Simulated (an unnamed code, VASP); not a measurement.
# Two plane-wave programs on Zr3O

```
CELL_PARAMETERS angstrom
5.76256 0.00000 0.00000
-2.88128 4.99053 0.00000
0.00000 0.00000 5.30213
ATOMIC_POSITIONS crystal
Zr 0.34327 0.00000 0.00000
Zr 0.34327 0.34327 0.50000
Zr 0.00000 0.34327 0.00000
Zr 0.65673 0.00000 0.50000
Zr 0.65673 0.65673 0.00000
Zr 0.00000 0.65673 0.50000
O 0.33333 0.66667 0.25000
O 0.66667 0.33333 0.75000
```

Alike in both runs: functional r2SCAN; k mesh 7 × 7 × 7; occupations fermi-dirac, width 0.1 eV; no spin polarisation.

The unnamed code relaxed the structure, and its values are those at the end. VASP's run is a single point on that final structure, the one shown.

```csv
,VASP,unnamed code
version,VASP 6.6.1,unnamed code
potentials or method,"VASP PAW PBE potentials, release 64 (Zr_sv, O), cutoff 520 eV",PAW plane waves
valence electrons in the cell,84,84
```

```tsv
	VASP	unnamed code	unnamed code less VASP
pressure (GPa)	-7.2	-7.2	-0.04
rms of the force components (eV/Å)	0.005	0.000	-0.0053
```

VASP's potentials were made for PBE, not for r2SCAN. The unnamed code's warnings: stress scf threshold loose.

How long it took:

- unnamed code: 93 s of wall time on 2 threads of an Intel Xeon Platinum 8375C (Ice Lake), started by `dft run input.yaml --threads 2 --pin off --max-ram 5632MiB --backend cpu --events-out ev --progress --plain --runs-dir out`.

Each time is that of a single run on a shared host, so it is rough. The unnamed code's time covers its whole relaxation, of 4 steps. The unnamed code was a development build. These times show the scale of the cost.
